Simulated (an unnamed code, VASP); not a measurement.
# Two plane-wave programs on SrB

```xyz
2
Lattice="2.9116 -2.3843 0.0000 2.9116 2.3843 0.0000 -0.9033 0.0000 3.4537" Properties=species:S:1:pos:R:3 pbc="T T T"
Sr    2.9116    0.0000    0.0000
B    -0.4516    0.0000    1.7269
```

Change from the starting cell: the structure that the rattled cell fell into.

Alike in both runs: task relaxation of cell and atoms; functional PBE; k mesh 6 × 6 × 6; occupations gaussian, width 0.1 eV; no spin polarisation.

|  | VASP | unnamed code |
| --- | --- | --- |
| version | VASP 6.6.1 | unnamed code |
| potentials or method | VASP PAW PBE potentials, release 64 (Sr_sv, B) | scalar-relativistic, plane waves, PAW |
| plane-wave cutoff (eV) | 500 | 420 |
| valence electrons in the cell | 13 | 13 |

VASP gave:

* gap on the k mesh at the Fermi level, each at its own relaxed structure (eV): none
* relaxed volume (Å³/atom): 21.69
* relaxed length of the cell vector where the two differ most in proportion (Å): 3.514

Which values does the unnamed code return?

gap on the k mesh at the Fermi level, each at its own relaxed structure (eV): none; relaxed volume (Å³/atom): 21.56; relaxed length of the cell vector where the two differ most in proportion (Å): 3.504.

A gap of «none» marks a metal or a gap that the smearing closes.

Cost of the runs:

- unnamed code: 15 s of wall time on 1 thread of an Intel Xeon Platinum 8375C (Ice Lake), started by `dft run input.yaml --threads 1 --pin off --max-ram 2048MiB --backend cpu --events-out ev --progress --plain --runs-dir out`.

Each time is that of a single run on a host shared with other jobs, which can slow it. The unnamed code's time covers its whole relaxation, of 7 steps. The unnamed code was a development build. These times show the scale of the cost.
